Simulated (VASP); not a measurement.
Write the native input for VASP 6.6.1 that does the following.

* Task: single point
* Functional: PBE
* Potentials or basis: VASP PAW PBE potentials, release 64 (Si)
* Cutoff: 520 eV
* k mesh: 30 × 30 × 26
* Occupations: gaussian, width 0.15 eV
* Spin: no spin polarisation
* Dipole correction: no
* Further INCAR settings: ALGO = Normal; EDIFF = 1e-06; NBANDS = 8

The structure of Si lies in POSCAR:

```
Si
1.0
    2.6421154114      0.0000000000      0.0000000000
   -1.3210577057      2.2881390660      0.0000000000
    0.0000000000      0.0000000000      2.4969085588
Si
1
Direct
    0.0000000000      0.0000000000      0.0000000000
```

This isn't the form of Si at room conditions, which is diamond.

One way to write it, as run:

INCAR

```
SYSTEM = Si
ALGO = Normal
EDIFF = 1E-6
ENCUT = 520
GGA = PE
ISIF = 2
ISMEAR = 0
LASPH = .TRUE.
LCHARG = .FALSE.
LREAL = .FALSE.
LWAVE = .FALSE.
NBANDS = 8
NELM = 100
PREC = Accurate
SIGMA = 0.15
```

KPOINTS

```
k-points
0
G
  30 30 26
  0 0 0
```

Potentials or basis: VASP PAW PBE potentials, release 64 (Si).

The run is started by

```console
$ cat potpaw_PBE.64/Si/POTCAR > POTCAR
$ mpirun -np 1 vasp_std > vasp.out
```

It gave:

The pressure is -0.1 GPa and the band gap on the k mesh is zero (bands 2 and 3 overlap by 11.87 eV).

Wall time 88 s on 1 thread of AMD EPYC 7R43 64-Core Processor (Zen 3) (shared host), peak memory 0.19 GiB.
